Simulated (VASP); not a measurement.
# Zn7PdO8 (P3m1) in VASP: a series of runs

Runs on Zn7PdO8. Level: PBEsol+U. Tasks: single point.

Program: VASP 6.6.1. These are calculated values, not measurements. Logs are shortened: lines on timing, memory, paths and dates and some standing lists are left out, and cuts for length are marked.

## 1. The cell of the first run

It takes space group P3m1 (No. 156, trigonal). The conventional cell has a = 6.499 Å, b = 6.499 Å, c = 5.204 Å, α = 90.00°, β = 90.00°, γ = 120.00°. Within 2.8 Å of Pd (site symmetry 3m) lie 4 O at 2.11 to 2.14 Å. Within 2.6 Å of Zn (site symmetry m) lie 4 O at 1.94 to 1.96 Å. Within 2.6 Å of Zn (site symmetry m) lie 4 O at 1.95 to 1.97 Å. Zn (site symmetry 3m) has 4 O at 1.97 Å within 2.6 Å. O (site symmetry 3m) has 3 Zn at 1.97 Å and 1 Pd at 2.11 Å within 2.6 Å. Within 2.6 Å of O (site symmetry m) lie 4 Zn at 1.96 to 1.97 Å. Within 2.6 Å of O (site symmetry m) lie 3 Zn at 1.94 to 1.95 Å and 1 Pd at 2.14 Å. O (site symmetry 3m) has 4 Zn at 1.96 to 1.97 Å within 2.6 Å.

## 2. Single point, PBEsol+U, collinear spin

Input file INCAR:

```
PREC     = Accurate       # precision mode
ENCUT    = 520            # plane-wave cutoff, eV
EDIFF    = 1E-6           # SCF threshold, eV
ISMEAR   = 0              # smearing method
SIGMA    = 0.05           # smearing width, eV
LREAL    = Auto         
LASPH    = T              # aspherical terms in the spheres
NELM     = 150            # most SCF steps
ALGO     = Normal         # electronic algorithm
ISIF     = 2              # what is computed and relaxed
LWAVE    = F              # write WAVECAR
LCHARG   = F              # write CHGCAR
ISPIN    = 2              # spin polarisation
MAGMOM   = 2 0 0 0 0 0 0 0 0 0 0 0 0 0 0 0 # initial moments
LORBIT   = 11             # projections on sites
LMAXMIX  = 4              # l up to which the mixer works
LDAU     = T              # DFT+U
LDAUTYPE = 2            
LDAUL    = 2 -1 -1        # shell
LDAUU    = 2 0 0          # U, eV
LDAUJ    = 0 0 0        
LDAUPRINT= 1            
GGA      = PS             # functional
NBANDS   = 89             # bands
```

Input file KPOINTS:

```
regular mesh
0
Gamma
  3 3 3
```

Input file POSCAR:

```
Zn7PdO8
1.0
    6.4988000000      0.0000000000      0.0000000000
   -3.2494000000      5.6281259000      0.0000000000
    0.0000000000      0.0000000000      5.2038000000
Pd Zn O
1 7 8
Direct
    0.1666666667      0.3333333333      0.0055080751
    0.1625697746      0.8312848873      0.0021773686
    0.6687151127      0.3374302254      0.0021773686
    0.6687151127      0.8312848873      0.0021773686
    0.3364086065      0.1635913935      0.4987452301
    0.3364086065      0.6728172130      0.4987452301
    0.8271827870      0.1635913935      0.4987452301
    0.8333333333      0.6666666667      0.5005415688
    0.1666666667      0.3333333333      0.4101812877
    0.1645051593      0.8322525797      0.3793578361
    0.6677474203      0.3354948407      0.3793578361
    0.6677474203      0.8322525797      0.3793578361
    0.3467667830      0.1532332170      0.8734159128
    0.3467667830      0.6935335660      0.8734159128
    0.8064664340      0.1532332170      0.8734159128
    0.8333333333      0.6666666667      0.8794800252
```

Potentials or basis: VASP PAW PBE potentials, release 64 (Pd, Zn, O).

Run with:

```sh
> cat potpaw_PBE.64/Pd/POTCAR potpaw_PBE.64/Zn/POTCAR potpaw_PBE.64/O/POTCAR > POTCAR
> mpirun -np 1 vasp_std > vasp.out
```

OUTCAR:

```text
PREC = Accurate
   ENCUT = 520
   EDIFF = 1E-6
   ISMEAR = 0
   LREAL = Auto
   LASPH = T
   NELM = 150
   ISIF = 2
   ISPIN = 2
   LORBIT = 11
   GGA = PS

 ion  position               nearest neighbor table
   1  0.167  0.333  0.006-   9 2.11  13 2.14  15 2.14  14 2.14   5 3.20   7 3.20   6 3.20
   2  0.163  0.831  0.002-  14 1.94  13 1.94  16 1.96  10 1.96
   3  0.669  0.337  0.002-  13 1.94  15 1.94  16 1.96  11 1.96
   4  0.669  0.831  0.002-  14 1.94  15 1.94  16 1.96  12 1.96
   5  0.336  0.164  0.499-  13 1.95   9 1.97  11 1.97  10 1.97   1 3.20
   6  0.336  0.673  0.499-  14 1.95   9 1.97  12 1.97  10 1.97   1 3.20
   7  0.827  0.164  0.499-  15 1.95   9 1.97  11 1.97  12 1.97   1 3.20
   8  0.833  0.667  0.501-  12 1.97  10 1.97  11 1.97  16 1.97
   9  0.167  0.333  0.410-   5 1.97   7 1.97   6 1.97   1 2.11
  10  0.165  0.832  0.379-   2 1.96   6 1.97   5 1.97   8 1.97
  11  0.668  0.335  0.379-   3 1.96   5 1.97   7 1.97   8 1.97
  12  0.668  0.832  0.379-   4 1.96   6 1.97   7 1.97   8 1.97
  13  0.347  0.153  0.873-   3 1.94   2 1.94   5 1.95   1 2.14
  14  0.347  0.694  0.873-   4 1.94   2 1.94   6 1.95   1 2.14
  15  0.806  0.153  0.873-   3 1.94   4 1.94   7 1.95   1 2.14
  16  0.833  0.667  0.879-   4 1.96   2 1.96   3 1.96   8 1.97

  LATTYP: Found a hexagonal cell.
 ALAT       =     6.4988000000
 C/A-ratio  =     0.8007324429

  Lattice vectors:

 A1 = (   6.4988000000,   0.0000000000,   0.0000000000)
 A2 = (  -3.2494000000,   5.6281259000,   0.0000000000)
 A3 = (   0.0000000000,   0.0000000000,   5.2038000000)

Analysis of symmetry for initial positions (statically):
=====================================================================
 Subroutine PRICEL returns:
 Original cell was already a primitive cell.

 Routine SETGRP: Setting up the symmetry group for a
 hexagonal supercell.

 Subroutine GETGRP returns: Found  6 space group operations
 (whereof  2 operations were pure point group operations)
 out of a pool of 24 trial point group operations.

The static configuration has the point symmetry C_1h.
 The point group associated with its full space group is C_3v.

Analysis of symmetry for dynamics (positions and initial velocities):
=====================================================================
 Subroutine PRICEL returns:
 Original cell was already a primitive cell.

 Routine SETGRP: Setting up the symmetry group for a
 hexagonal supercell.

 Subroutine GETGRP returns: Found  6 space group operations
 (whereof  2 operations were pure point group operations)
 out of a pool of 24 trial point group operations.

The dynamic configuration has the point symmetry C_1h.
 The point group associated with its full space group is C_3v.

Analysis of structural, dynamic, and magnetic symmetry:
=====================================================================
 Subroutine PRICEL returns:
 Original cell was already a primitive cell.

 Routine SETGRP: Setting up the symmetry group for a
 hexagonal supercell.

 Subroutine GETGRP returns: Found  6 space group operations
 (whereof  2 operations were pure point group operations)
 out of a pool of 24 trial point group operations.

The overall configuration has the point symmetry C_1h.
 The point group associated with its full space group is C_3v.

 Subroutine INISYM returns: Found  6 space group operations
 (whereof  2 operations are pure point group operations),
 and found     1 'primitive' translations

----------------------------------------------------------------------------------------

                                     Primitive cell

  volume of cell :     190.3345

  direct lattice vectors                    reciprocal lattice vectors
     6.498800000  0.000000000  0.000000000     0.153874561  0.088839519  0.000000000
    -3.249400000  5.628125900  0.000000000     0.000000000  0.177679039  0.000000000
[... 110 lines left out ...]
   ISMEAR =     0;   SIGMA  =   0.05  broadening in eV -4-tet -1-fermi 0-gaus
   EFERMI_NEDOS =   21; number of points for ismear=-14 and -15
   IALGO  =     38    algorithm
   IMIX   =      4    mixing-type and parameters
     AMIX     =   0.40;   BMIX     =  1.00
     AMIX_MAG =   1.60;   BMIX_MAG =  1.00
  volume/ion in A,a.u.               =      11.90        80.28
  Fermi-wavevector in a.u.,A,eV,Ry     =   1.484790  2.805847 29.995430  2.204602
  Thomas-Fermi vector in A             =   2.598283
   LORBIT       =     11    0 simple, 1 ext, 2 COOP (PROOUT), +10 PAW based schemes
 LDA+U is selected, type is set to LDAUTYPE =  2
   angular momentum for each species LDAUL =     2   -1   -1
   U (eV)           for each species LDAUU =   2.0  0.0  0.0
   J (eV)           for each species LDAUJ =   0.0  0.0  0.0
   GGA     = PS    functional components
   LHFCALC =     F    Hartree Fock is set to
   AEXX    =    0.0000 exact exchange contribution
   IVDW    =     0    specifies the selected vdW correction
   LEPSILON=     F    determine dielectric tensor
   LRPA    =     F    only Hartree local field effects (RPA)
 spin polarized calculation
 Gauss-broadening in eV      SIGMA  =   0.05
  energy-cutoff  :      520.00
  volume of cell :      190.33
 maximum number of plane-waves:      5141
   NGX = 25   NGY = 25   NGZ = 19

atom =   1  type =  1  l = 2

 onsite density matrix

spin component  1

  0.9708 -0.0000 -0.0000  0.0059 -0.0000
 -0.0000  0.9680  0.0000 -0.0000  0.0059
 -0.0000  0.0000  0.9851 -0.0000  0.0000
  0.0059 -0.0000 -0.0000  0.9680  0.0000
 -0.0000  0.0059  0.0000  0.0000  0.9708

spin component  2

  0.7766 -0.0000 -0.0000 -0.1161  0.0000
 -0.0000  0.8872 -0.0000 -0.0000 -0.1161
 -0.0000 -0.0000  0.3603  0.0000  0.0000
 -0.1161 -0.0000  0.0000  0.8872 -0.0000
  0.0000 -0.1161  0.0000 -0.0000  0.7766

 occupancies and eigenvectors

  o =  0.3603  v =  0.0000  0.0000  0.0000  0.0000  0.0000  0.0000 -0.0000  1.0000  0.0000 -0.0000      0.0000  0.0000  0.0000  0.0000  0.0000  0.0000  0.0000  0.0000  0.0000  0.0000
  o =  0.7034  v =  0.0000  0.0000  0.0000  0.0000  0.0000 -0.8457  0.0000  0.0000 -0.5337  0.0000      0.0000  0.0000  0.0000  0.0000  0.0000  0.0000  0.0000  0.0000  0.0000  0.0000
  o =  0.7034  v =  0.0000  0.0000  0.0000  0.0000  0.0000  0.0000  0.5337  0.0000  0.0000  0.8457      0.0000  0.0000  0.0000  0.0000  0.0000  0.0000  0.0000  0.0000  0.0000  0.0000
  o =  0.9605  v =  0.0000  0.0000  0.0000  0.0000  0.0000  0.5337 -0.0000 -0.0000 -0.8457  0.0000      0.0000  0.0000  0.0000  0.0000  0.0000  0.0000  0.0000  0.0000  0.0000  0.0000
  o =  0.9605  v =  0.0000  0.0000  0.0000  0.0000  0.0000  0.0000  0.8457 -0.0000 -0.0000 -0.5337      0.0000  0.0000  0.0000  0.0000  0.0000  0.0000  0.0000  0.0000  0.0000  0.0000
  o =  0.9634  v = -0.6199  0.0000  0.0000  0.7847 -0.0000  0.0000  0.0000  0.0000  0.0000  0.0000      0.0000  0.0000  0.0000  0.0000  0.0000  0.0000  0.0000  0.0000  0.0000  0.0000
  o =  0.9634  v =  0.0000  0.7847  0.0000 -0.0000 -0.6199  0.0000  0.0000  0.0000  0.0000  0.0000      0.0000  0.0000  0.0000  0.0000  0.0000  0.0000  0.0000  0.0000  0.0000  0.0000
  o =  0.9754  v =  0.7847  0.0000 -0.0000  0.6199  0.0000  0.0000  0.0000  0.0000  0.0000  0.0000      0.0000  0.0000  0.0000  0.0000  0.0000  0.0000  0.0000  0.0000  0.0000  0.0000
  o =  0.9754  v =  0.0000 -0.6199  0.0000  0.0000 -0.7847  0.0000  0.0000  0.0000  0.0000  0.0000      0.0000  0.0000  0.0000  0.0000  0.0000  0.0000  0.0000  0.0000  0.0000  0.0000
  o =  0.9851  v =  0.0000 -0.0000 -1.0000  0.0000 -0.0000  0.0000  0.0000  0.0000  0.0000  0.0000      0.0000  0.0000  0.0000  0.0000  0.0000  0.0000  0.0000  0.0000  0.0000  0.0000

 number of electron     141.9999979 magnetization       2.0735595

 Free energy of the ion-electron system (eV)
  ---------------------------------------------------
  ext. energy  EPLUGINS =         0.00000000
  ---------------------------------------------------
  free energy    TOTEN  =       -76.69485617 eV

  energy without entropy =      -76.69146662  energy(sigma->0) =      -76.69316139

 E-fermi :   2.5241     XC(G=0): -11.3327

 val. band max:        2.4977024256   @ k =   0.0000   0.0000   0.0000
 cond. band min:       2.5308828565   @ k =   0.3333   0.3333   0.3333
 fundamental gap:      0.0331804309
 Fermi energy:         2.5241062512

 spin component 1

 k-point     1 :       0.0000    0.0000    0.0000
  band No.  band energies     occupation
      1     -16.5307      1.00000
      2     -15.9493      1.00000
      3     -15.8369      1.00000
      4     -15.8369      1.00000
      5     -15.7728      1.00000
      6     -15.6258      1.00000
[... 591 lines left out ...]
     82       9.7942      0.00000
     83      10.4799      0.00000
 Fermi energy:         2.5241062512

 spin component 2

 k-point     1 :       0.0000    0.0000    0.0000
  band No.  band energies     occupation
      1     -16.4063      1.00000
      2     -15.7484      1.00000
      3     -15.7066      1.00000
      4     -15.7066      1.00000
      5     -15.6097      1.00000
      6     -15.5196      1.00000
[... 591 lines left out ...]
     82       9.9035      0.00000
     83      10.5092      0.00000
 [bands above 83 left out]

------------------------ aborting loop because EDIFF is reached ----------------------------------------

  FORCE on cell =-STRESS in cart. coord.  units (eV):
  Direction    XX          YY          ZZ          XY          YZ          ZX
  --------------------------------------------------------------------------------------
  -------------------------------------------------------------------------------------
  Total        3.8082591      3.8082591      4.2202576     -0.0000000     -0.0000000      0.0000000
  in kB       32.0567504     32.0567505     35.5248270     -0.0000000     -0.0000000      0.0000000
  external PRESSURE =      33.2127760 kB  Pullay stress =       0.0000000 kB

 VOLUME and BASIS-vectors are now :
 -----------------------------------------------------------------------------
  energy-cutoff  :      520.00
  volume of cell :      190.33
      direct lattice vectors                 reciprocal lattice vectors
     6.498800000  0.000000000  0.000000000     0.153874561  0.088839519  0.000000000
    -3.249400000  5.628125900  0.000000000     0.000000000  0.177679039  0.000000000
     0.000000000  0.000000000  5.203800000     0.000000000  0.000000000  0.192167262

 POSITION                                       TOTAL-FORCE (eV/Angst)
 -----------------------------------------------------------------------------------
      0.00000      1.87604      0.02866        -0.000000      0.000000     -0.066247
     -1.64467      4.67858      0.01133        -0.012938     -0.007470      0.022139
      3.24940      1.89910      0.01133        -0.000000      0.014940      0.022139
      1.64467      4.67858      0.01133         0.012938     -0.007470      0.022139
      1.65468      0.92071      2.59537         0.010201     -0.005890     -0.006504
      0.00000      3.78670      2.59537        -0.000000      0.011779     -0.006504
[... 8 lines left out ...]
      4.74315      0.86242      4.54508         0.222732      0.128595      0.073239
      3.24940      3.75208      4.57664        -0.000000      0.000000     -0.005574
 -----------------------------------------------------------------------------------
    total drift:                                0.000015     -0.000008     -0.011040

  FREE ENERGIE OF THE ION-ELECTRON SYSTEM (eV)
  ---------------------------------------------------
  free  energy   TOTEN  =       -76.6948561675 eV

  energy  without entropy=      -76.6914666202  energy(sigma->0) =      -76.69316139

 total charge

# of ion       s       p       d       tot
------------------------------------------
    1        0.361   0.434   8.507   9.303
    2        0.475   0.531   9.910  10.916
    3        0.475   0.531   9.910  10.916
    4        0.475   0.531   9.910  10.916
    5        0.469   0.511   9.905  10.886
    6        0.469   0.511   9.905  10.886
[... 8 lines left out ...]
   15        1.554   3.416   0.000   4.970
   16        1.545   3.446   0.000   4.990
--------------------------------------------------
tot         16.055  31.501  77.859 125.414

 magnetization (x)

# of ion       s       p       d       tot
------------------------------------------
    1       -0.001   0.054   1.174   1.227
    2       -0.002  -0.002   0.015   0.011
    3       -0.002  -0.002   0.015   0.011
    4       -0.002  -0.002   0.015   0.011
    5       -0.001  -0.000   0.011   0.010
    6       -0.001  -0.000   0.011   0.010
[... 8 lines left out ...]
   15        0.004   0.163   0.000   0.167
   16       -0.000   0.001   0.000   0.001
--------------------------------------------------
tot          0.007   0.696   1.253   1.956
```

It took 13 min on 1 thread of Intel Xeon 8259CL, shared host; peak memory 0.45 GiB.

Results:

```
Free energy                                           : -76.6949 eV
Pressure                                              : 3.3 GPa
Largest force                                         : 0.267 eV/Å
Net moment                                            : 2.07 μB per cell
Site moments                                          : Pd +1.23; Zn +0.01, +0.00 (each value once); O +0.16, +0.00, +0.17 (each value once) μB
Valence electrons inside the program's atomic spheres : Pd 9.30; Zn 10.92, 10.89, 10.88 (each value once); O 4.96, 4.99, 4.97 (each value once)
```

Forces in eV/Å, atoms in the order of the input:
```
Pd   0.000  0.000 -0.066
Zn  -0.013 -0.007  0.022
Zn   0.000  0.015  0.022
Zn   0.013 -0.007  0.022
Zn   0.010 -0.006 -0.007
Zn   0.000  0.012 -0.007
Zn  -0.010 -0.006 -0.007
Zn   0.000  0.000 -0.001
O    0.000  0.000 -0.157
O   -0.001 -0.001 -0.012
O    0.000  0.002 -0.012
O    0.001 -0.001 -0.012
O   -0.223  0.129  0.073
O    0.000 -0.257  0.073
O    0.223  0.129  0.073
O    0.000  0.000 -0.006
```

Eigenvalues of the final occupation matrices:
| site | spin | trace | eigenvalues |
| --- | --- | --- | --- |
| site 1 d | 1 | 4.86 | 0.96 0.96 0.98 0.98 0.99 |
| site 1 d | 2 | 3.69 | 0.36 0.70 0.70 0.96 0.96 |

Caveat: the k points lie up to 0.40 Å⁻¹ apart; the PAW data sets were made with another functional, which shifts forces and pressure a little.

## 3. Single point, PBEsol+U, collinear spin

Input file INCAR:

```
SYSTEM = Zn7PdO8
ALGO = Normal
EDIFF = 1E-6
ENCUT = 520
GGA = PS
ISIF = 2
ISMEAR = 0
ISPIN = 2
LASPH = .TRUE.
LCHARG = .TRUE.
LDAU = .TRUE.
LDAUJ = 0 0 0
LDAUL = 2 -1 -1
LDAUPRINT = 1
LDAUTYPE = 2
LDAUU = 2 0 0
LELF = .TRUE.
LMAXMIX = 4
LORBIT = 11
LREAL = Auto
LVHAR = .TRUE.
LWAVE = .FALSE.
MAGMOM = -0.2 0.01 0.01 0.01 0 0 0 0 -0.14 0 0 0 0.1 0.1 0.1 0
NBANDS = 89
NELM = 150
PREC = Accurate
SIGMA = 0.05
```

Input file KPOINTS:

```
k-points
0
G
  3 3 3
  0 0 0
```

POSCAR is that of step 2.

Potentials or basis: VASP PAW PBE potentials, release 64 (Pd, Zn, O).

Run with:

```sh
> cat potpaw_PBE.64/Pd/POTCAR potpaw_PBE.64/Zn/POTCAR potpaw_PBE.64/O/POTCAR > POTCAR
> mpirun -np 1 vasp_std > vasp.out
```

Run time: 14 min. Hardware: 1 thread of Intel Xeon 8259CL, shared host; peak memory 0.45 GiB.

The run converged. Its results:

```yaml
Free_energy: -76.6949 eV
Pressure: 3.3 GPa
Largest_force: 0.267 eV/Å
Net_moment: -2.07 μB per cell
Site_moments: Pd -1.23; Zn -0.01, -0.00 (each value once); O -0.16, -0.00, -0.17 (each value once) μB
Valence_electrons_inside_the_program's_atomic_spheres: Pd 9.30; Zn 10.92, 10.89, 10.88 (each value once); O 4.96, 4.99, 4.97 (each value once)
```

Forces in eV/Å, atoms in the order of the input:
```
Pd   0.000  0.000 -0.066
Zn  -0.013 -0.008  0.022
Zn   0.000  0.015  0.022
Zn   0.013 -0.008  0.022
Zn   0.010 -0.006 -0.006
Zn   0.000  0.012 -0.006
Zn  -0.010 -0.006 -0.006
Zn   0.000  0.000 -0.001
O    0.000  0.000 -0.156
O   -0.001 -0.001 -0.012
O    0.000  0.001 -0.012
O    0.001 -0.001 -0.012
O   -0.222  0.128  0.073
O    0.000 -0.257  0.073
O    0.222  0.128  0.073
O    0.000  0.000 -0.006
```

Stress tensor (GPa, compression positive):
```
3.22 0.00 0.00
0.00 3.22 0.00
0.00 0.00 3.56
```

Levels at points of the mesh, in eV from the Fermi level:
Spin up:
| k point | band 67 | band 68 | band 69 | band 70 | band 71 | band 72 | band 73 | band 74 |
| --- | --- | --- | --- | --- | --- | --- | --- | --- |
| (0.00, 0.00, 0.00) | -1.27 | -1.12 | -1.12 | -0.03 | 0.28 | 0.43 | 0.43 | 4.40 |
Spin down:
| k point | band 68 | band 69 | band 70 | band 71 | band 72 | band 73 | band 74 | band 75 | band 76 | band 77 |
| --- | --- | --- | --- | --- | --- | --- | --- | --- | --- | --- |
| (0.00, 0.00, 0.00) | -1.25 | -1.25 | -0.77 | -0.35 | -0.35 | -0.09 | 4.38 | 4.99 | 4.99 | 4.99 |

Eigenvalues of the final occupation matrices:
```
    site  spin  trace               eigenvalues
site 1 d     1   3.69  0.36 0.70 0.70 0.96 0.96
site 1 d     2   4.86  0.96 0.96 0.98 0.98 0.99
```

Caveat: the k points lie up to 0.40 Å⁻¹ apart; the PAW data sets were made with another functional, which shifts forces and pressure a little.
